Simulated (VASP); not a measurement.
# As (R-3m) in VASP: vibrations by perturbation theory with PBE

Aim: the vibrations by perturbation theory of As with PBE.

Program: VASP 6.6.1. These are calculated values, not measurements. Logs are shortened: lines on timing, memory, paths and dates and some standing lists are left out, and cuts for length are marked.

**1. The cell of the first run**

The structure is trigonal, space group R-3m (No. 166). The conventional cell has a = 3.808 Å, b = 3.808 Å, c = 10.855 Å, α = 90.00°, β = 90.00°, γ = 120.00°. As (site symmetry 3m) has 6 As at 2.55 to 3.20 Å within 3.4 Å.

**2. Vibrations by perturbation theory, PBE**

File INCAR:

```
PREC = Accurate
ENCUT = 520
EDIFF = 1E-8
ISMEAR = 0
SIGMA = 0.1
LREAL = F
LASPH = T
NELM = 100
ALGO = Normal
ISIF = 2
LWAVE = F
LCHARG = F
GGA = PE
IBRION = 8
NSW = 1
```

File KPOINTS:

```
Automatic mesh
0
Gamma
  16 16 16
```

File POSCAR:

```
As
1.0
    1.9039945502      1.0992717661      3.6183669900
   -1.9039945502      1.0992717661      3.6183669900
    0.0000000000     -2.1985435322      3.6183669900
As
2
Direct
    0.7739360962      0.7739360962      0.7739360962
    0.2260639038      0.2260639038      0.2260639038
```

Potentials or basis: VASP PAW PBE potentials, release 64 (As).

Run with:

```
cat potpaw_PBE.64/As/POTCAR > POTCAR
mpirun -np 1 vasp_std > vasp.out
```

OUTCAR:

```text
PREC = Accurate
   ENCUT = 520
   EDIFF = 1E-8
   ISMEAR = 0
   LREAL = F
   LASPH = T
   NELM = 100
   ISIF = 2
   GGA = PE
   IBRION = 8
   NSW = 1

 ion  position               nearest neighbor table
   1  0.774  0.774  0.774-   2 2.55   2 2.55   2 2.55
   2  0.226  0.226  0.226-   1 2.55   1 2.55   1 2.55

  LATTYP: Found a trigonal (rhomboedric) cell.
 ALAT       =     4.2339311918
 COS(alpha) =     0.5955416497

  Lattice vectors:

 A1 = (   1.9039945502,   1.0992717661,   3.6183669900)
 A2 = (  -1.9039945502,   1.0992717661,   3.6183669900)
 A3 = (   0.0000000000,  -2.1985435322,   3.6183669900)

Analysis of symmetry for initial positions (statically):
=====================================================================
 Subroutine PRICEL returns:
 Original cell was already a primitive cell.

 Routine SETGRP: Setting up the symmetry group for a
 trigonal (rhombohedral) supercell.

 Subroutine GETGRP returns: Found 12 space group operations
 (whereof 12 operations were pure point group operations)
 out of a pool of 12 trial point group operations.

The static configuration has the point symmetry D_3d.

Analysis of symmetry for dynamics (positions and initial velocities):
=====================================================================
 Subroutine PRICEL returns:
 Original cell was already a primitive cell.

 Routine SETGRP: Setting up the symmetry group for a
 trigonal (rhombohedral) supercell.

 Subroutine GETGRP returns: Found 12 space group operations
 (whereof 12 operations were pure point group operations)
 out of a pool of 12 trial point group operations.

The dynamic configuration has the point symmetry D_3d.

 Subroutine INISYM returns: Found 12 space group operations
 (whereof 12 operations are pure point group operations),
 and found     1 'primitive' translations

----------------------------------------------------------------------------------------

                                     Primitive cell

  volume of cell :      45.4396

  direct lattice vectors                    reciprocal lattice vectors
     1.903994550  1.099271766  3.618366990     0.262605794  0.151615526  0.092122589
    -1.903994550  1.099271766  3.618366990    -0.262605794  0.151615526  0.092122589
     0.000000000 -2.198543532  3.618366990     0.000000000 -0.303231051  0.092122589

  length of vectors
     4.233931192  4.233931192  4.233931192     0.316915828  0.316915828  0.316915828

  position of ions in fractional coordinates (direct lattice)
     0.773936096  0.773936096  0.773936096
     0.226063904  0.226063904  0.226063904

  ion indices of the primitive-cell ions
   primitive index   ion index
                 1           1
                 2           2

----------------------------------------------------------------------------------------

 KPOINTS: Automatic mesh

Automatic generation of k-mesh.
 Grid dimensions read from file:
 generate k-points for:   16   16   16

 Generating k-lattice:

  Cartesian coordinates                     Fractional coordinates (reciprocal lattice)
     0.016412862  0.009475970  0.005757662     0.062500000  0.000000000  0.000000000
    -0.016412862  0.009475970  0.005757662     0.000000000  0.062500000  0.000000000
     0.000000000 -0.018951941  0.005757662     0.000000000  0.000000000  0.062500000

  Length of vectors
[... 81 lines left out ...]
   LHFCALC =     F    Hartree Fock is set to
   AEXX    =    0.0000 exact exchange contribution
   IVDW    =     0    specifies the selected vdW correction
   LEPSILON=     F    determine dielectric tensor
   LRPA    =     F    only Hartree local field effects (RPA)
 non-spin polarized calculation
 Gauss-broadening in eV      SIGMA  =   0.10
  energy-cutoff  :      520.00
  volume of cell :       45.44
 maximum number of plane-waves:      1239
   NGX = 15   NGY = 15   NGZ = 15

--------------------------------------- Ionic step        1  -------------------------------------------

 number of electron      10.0000000 magnetization

 number of electron       9.9999999 magnetization

 Free energy of the ion-electron system (eV)
  ---------------------------------------------------
  ext. energy  EPLUGINS =         0.00000000
  ---------------------------------------------------
  free energy    TOTEN  =        -9.34224533 eV

  energy without entropy =       -9.34121498  energy(sigma->0) =       -9.34173015

 E-fermi :   5.0066     XC(G=0):  -9.7263

 val. band max:        4.9970740168   @ k =   0.5000   0.4375   0.3750
 cond. band min:       5.0523655047   @ k =   0.3750   0.2500   0.2500
 fundamental gap:      0.0552914879
 Fermi energy:         5.0065860561

 k-point     1 :       0.0000    0.0000    0.0000
  band No.  band energies     occupation
      1      -9.7257      2.00000
      2      -1.2133      2.00000
      3       2.4588      2.00000
      4       3.0244      2.00000
      5       3.0244      2.00000
      6       6.4814      0.00000
      7       7.6926      0.00000
      8       7.6926      0.00000
      9      11.8713      0.00000
[... 265 lines left out ...]
 k-point    24 :      -0.0625    0.0625    0.0000
  band No.  band energies     occupation
      1      -9.5862      2.00000
      2      -1.5936      2.00000
      3       2.4868      2.00000
      4       2.8641      2.00000
      5       2.8848      2.00000
      6       6.8149      0.00000
      7       7.2278      0.00000
      8       7.7530      0.00000
      9      10.9588      0.00000

 [... further k-points ...]

------------------------ aborting loop because EDIFF is reached ----------------------------------------

  FORCE on cell =-STRESS in cart. coord.  units (eV):
  Direction    XX          YY          ZZ          XY          YZ          ZX
  --------------------------------------------------------------------------------------
  -------------------------------------------------------------------------------------
  Total        0.0777968      0.0777968      0.0530980     -0.0000000      0.0000000      0.0000000
  in kB        2.7430757      2.7430757      1.8722079     -0.0000000      0.0000000      0.0000000
  external PRESSURE =       2.4527864 kB  Pullay stress =       0.0000000 kB

 VOLUME and BASIS-vectors are now :
 -----------------------------------------------------------------------------
  energy-cutoff  :      520.00
  volume of cell :       45.44
      direct lattice vectors                 reciprocal lattice vectors
     1.903994550  1.099271766  3.618366990     0.262605794  0.151615526  0.092122589
    -1.903994550  1.099271766  3.618366990    -0.262605794  0.151615526  0.092122589
     0.000000000 -2.198543532  3.618366990     0.000000000 -0.303231051  0.092122589

 POSITION                                       TOTAL-FORCE (eV/Angst)
 -----------------------------------------------------------------------------------
      0.00000      0.00000      8.40115         0.000000      0.000000     -0.048972
      0.00000      0.00000      2.45395         0.000000      0.000000      0.048972
 -----------------------------------------------------------------------------------
    total drift:                               -0.000000     -0.000000      0.000000

  FREE ENERGIE OF THE ION-ELECTRON SYSTEM (eV)
  ---------------------------------------------------
  free  energy   TOTEN  =        -9.3422453293 eV

  energy  without entropy=       -9.3412149792  energy(sigma->0) =       -9.34173015

[... ionic steps 2 to 3 ...]

--------------------------------------- Ionic step        4  -------------------------------------------

------------------------ aborting loop because EDIFF is reached ----------------------------------------

[... ionic steps 5 to 5 ...]

--------------------------------------- Ionic step        6  -------------------------------------------

 Free energy of the ion-electron system (eV)
  ---------------------------------------------------
  ---------------------------------------------------
  free energy    TOTEN  =        -0.04144013 eV

  energy without entropy =       -0.04143747

------------------------ aborting loop because EDIFF is reached ----------------------------------------

 INTERNAL STRAIN TENSOR  FOR ION    1  DIRECTION 3   (eV/Angst):
 -----------------------------------------------------------------------------
     4.89609  0.00000  0.00000
     0.00000  4.89609 -0.00000
     0.00000 -0.00000  9.91217

 INTERNAL STRAIN TENSOR FOR ION    2 for displacements in x,y,z  (eV/Angst):
          X           Y           Z          XY          YZ          ZX
  --------------------------------------------------------------------------------
  x     0.00000     0.00000     0.00000     2.26976    -0.00000    -6.66758
  y     2.26976    -2.26976     0.00000     0.00000    -6.75938     0.00000
  z    -4.89609    -4.89609    -9.91217     0.00000     0.00000     0.00000

 SECOND DERIVATIVES (NOT SYMMETRIZED)
 ------------------------------------
               1X          1Y          1Z          2X          2Y          2Z
  1X    -4.698314    0.000000   -0.000000    4.698314    0.000000    0.000000
  1Y     0.000000   -4.698314   -0.000000    0.000000    4.698314    0.000000
  1Z     0.000000    0.000000   -8.540752    0.000000    0.000000    8.540752
  2X     4.698314    0.000000    0.000000   -4.698314    0.000000   -0.000000
  2Y     0.000000    4.698314    0.000000    0.000000   -4.698314   -0.000000
  2Z     0.000000    0.000000    8.540752    0.000000    0.000000   -8.540752

 Eigenvectors and eigenvalues of the dynamical matrix
 ----------------------------------------------------

   1 f  =    7.464644 THz    46.901741 2PiTHz  248.993721 cm-1    30.871273 meV
             X         Y         Z           dx          dy          dz
      0.000000  0.000000  8.401154     0.000000    0.000000    0.707107
      0.000000  0.000000  2.453947    -0.000000    0.000000   -0.707107
[... 21 lines left out ...]
   6 f  =    0.000000 THz     0.000000 2PiTHz    0.000000 cm-1     0.000000 meV
             X         Y         Z           dx          dy          dz
      0.000000  0.000000  8.401154     0.000000    0.000000    0.707107
      0.000000  0.000000  2.453947    -0.000000    0.000000    0.707107

--------------------------------------------------------------------------------------------------------

 ELASTIC MODULI CONTR FROM IONIC RELAXATION (kBar)
 Direction    XX          YY          ZZ          XY          YZ          ZX
 --------------------------------------------------------------------------------
 XX        -137.6268    -60.3014   -200.3538      0.0000    115.1383     -0.0000
 YY         -60.3014   -137.6268   -200.3538     -0.0000   -115.1383      0.0000
 ZZ        -200.3538   -200.3538   -405.6182      0.0000      0.0000     -0.0000
 XY           0.0000     -0.0000      0.0000    -38.6627     -0.0000    113.5747
 YZ         115.1383   -115.1383      0.0000     -0.0000   -342.8841      0.0000
 ZX          -0.0000      0.0000     -0.0000    113.5747      0.0000   -333.6345
 --------------------------------------------------------------------------------
```

Wall time 17 min (1 thread of Intel Xeon 6975P-C (Granite Rapids), shared host); peak memory 1.6 GiB.

Results:

```
Highest phonon frequency at Γ : 249 cm⁻¹
```

Phonon frequencies in cm⁻¹ (negative: imaginary):
```csv
q point,frequencies
"(0.000, 0.000, 0.000)",0 0 0 185 185 249
```
